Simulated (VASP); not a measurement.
SnSe2: single point with PBE

The system is SnSe2.

```
Sn Se
1.0
     0.00000    3.40686    3.40686
     3.40686    0.00000    3.40686
     3.40686    3.40686    0.00000
Sn Se
1 2
Direct
  0.00000 0.00000 0.00000
  0.25000 0.25000 0.25000
  0.75000 0.75000 0.75000
```

```yaml
Program: VASP 6.6.1
Task: single point
Functional: PBE
Potentials_or_basis: VASP PAW PBE potentials, release 64 (Sn_d, Se)
Cutoff: 520 eV
k_mesh: 4 × 4 × 4
Occupations: methfessel-paxton, width 0.05 eV
Spin: no spin polarisation
```

```json
{
  "Pressure": "1.7 GPa",
  "Band gap on the k mesh": "zero (bands 13 and 14 overlap by 1.86 eV)"
}
```

Levels at points of the mesh, in eV from the Fermi level:
```
           k point  band 9  band 10  band 11  band 12  band 13  band 14  band 15  band 16  band 17  band 18
(0.00, 0.00, 0.00)   -2.83    -2.83    -2.83    -1.44    -1.44    -1.44     2.03     2.03     2.03     5.99
(0.50, 0.00, 0.00)   -3.15    -3.15    -2.90    -2.04    -2.04     1.12     4.10     4.10     5.62     6.75
(0.50, 0.50, 0.00)   -4.61    -4.61    -1.19     0.22     0.22     0.72     2.65     5.41     5.41     6.60
```

Run time: 14 s on 1 thread of AMD EPYC 7R13 Processor (Zen 3), with other jobs on the host, peak memory 0.17 GiB.

Caveat: the k points lie up to 0.40 Å⁻¹ apart, too coarse for converged energies and pressures of a metal; the structure was generated, so it needn't be the stable form of SnSe2; spin-orbit coupling is left out, which moves the levels of the heavy elements.
